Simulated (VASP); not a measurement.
Write the native input for VASP 6.6.1 that does the following.

```
Task                   : relaxation of cell and atoms
Functional             : PBE
Potentials or basis    : VASP PAW PBE potentials, release 64 (Co, O)
Cutoff                 : 600 eV
k mesh                 : 12 × 12 × 6
Occupations            : gaussian, width 0.02 eV
Spin                   : collinear spin, antiferromagnetic start
Starting moments       : [-2.67, 2.67, 0.0, 0.0] μB
Hubbard terms          : Co d U = 3.32 eV
Dipole correction      : no
Further INCAR settings : ALGO = Normal; EDIFF = 1e-07; IBRION = 2; EDIFFG = -0.005; NSW = 100; ISIF = 3
```

The structure of CoO lies in POSCAR:

```
CoO
1.0
    3.2853145538      0.0000000000      0.0000000000
   -1.6426572770      2.8451658630      0.0000000000
    0.0000000000      0.0000000000      5.2946822873
Co O
2 2
Direct
    0.0000000000      0.0000000000      0.0005739544
    0.3333333333      0.6666666667      0.5005739130
    0.0000000000      0.0000000000      0.3744265692
    0.3333333333      0.6666666667      0.8744265635
```

One way to write it, as run:

INCAR

```
  PREC = Accurate
  ENCUT = 600
  EDIFF = 1E-7
  ISMEAR = 0
  SIGMA = 0.02
  LREAL = False
  LASPH = True
  NELM = 200
  ALGO = Normal
  ISIF = 3
  LWAVE = False
  LCHARG = False
  ISPIN = 2
  MAGMOM = -2.67 2.67 0 0
  LORBIT = 11
  LMAXMIX = 4
  LDAU = True
  LDAUTYPE = 2
  LDAUL = 2 -1
  LDAUU = 3.32 0
  LDAUJ = 0 0
  LDAUPRINT = 1
  GGA = PE
  IBRION = 2
  NSW = 100
  EDIFFG = -0.005
  GGA_COMPAT = False
  NELMIN = 4
```

KPOINTS

```
regular mesh
0
Gamma
  12 12 6
```

Potentials or basis: VASP PAW PBE potentials, release 64 (Co, O).

Launch:

```console
$ cat potpaw_PBE.64/Co/POTCAR potpaw_PBE.64/O/POTCAR > POTCAR
$ mpirun -np 1 vasp_std > vasp.out
```

Results of the run:

- Relaxed volume: 12.20 Å³/atom
- Relaxed cell: a = 3.271 Å, b = 3.271 Å, c = 5.265 Å, α = 90.00°, β = 90.00°, γ = 120.00°
- Space group after relaxing (to 0.1 Å): P6_3mc (No. 186)
- Energy gained by relaxing: 1.0 meV/atom
- Ionic steps: 7
- Pressure after relaxing: 0.0 GPa
- Band gap on the k mesh: 1.21 eV (least direct gap 1.30 eV)
- Net moment: 0.00 μB per cell
- Site moments: Co -2.65, +2.65; O +0.09, -0.09 μB
- Valence electrons inside the program's atomic spheres: Co 7.90; O 5.01

It took 6.3 min on 1 thread of Intel(R) Xeon(R) 6975P-C (Granite Rapids), on a shared host, peak memory 0.3 GiB.
